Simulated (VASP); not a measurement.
Runs of VASP 6.6.1 on Ba. The structure is that of space group Im-3m (No. 229), or close to it. The cells are those of the table. 

```tsv
cell	gap on the mesh (eV)	pressure (GPa)
a = 4.388 Å, angles 108.9, 108.9, 110.5°, 1 atom	none	-0.8
a = 4.316 Å, angles 109.2°, 1 atom	none	-0.6
a = 4.316 Å, angles 109.2, 109.2, 110.0°, 1 atom	none	-0.5
a = 4.359 Å, angles 110.0, 110.0, 108.4°, 1 atom	none	(a)
a = 4.301 Å, angles 109.7, 109.7, 108.9°, 1 atom	none	-0.4
a = 4.359 Å, angles 110.0°, 1 atom	none	-0.5
```

Alike in all rows: task electric field gradients; level PBEsol; potentials or basis VASP PAW PBE potentials, release 64 (Ba_sv); no spin polarisation; k mesh 10 × 10 × 10; cutoff (eV) 400; smearing fermi-dirac 0.05 eV.

Task: Estimate the missing entries.

Result: (a) -0.7.

Caveats: the PAW data sets were made with another functional, which shifts forces and pressure a little; spin-orbit coupling is left out, which moves the levels of the heavy elements.

A k mesh can miss the band edges, and the runs leave out spin-orbit coupling on Ba.

A gap of «none» marks levels without a gap at the run's occupations.

Run times: 6 timed runs behind this needed 41 to 65 s of wall time each (median 47 s), on one MPI rank of Intel Xeon (Emerald Rapids) or Intel Xeon 8481C. Launch command: `mpirun -np 1 vasp_std > vasp.out`. The hosts were shared with other jobs, which can slow a run.
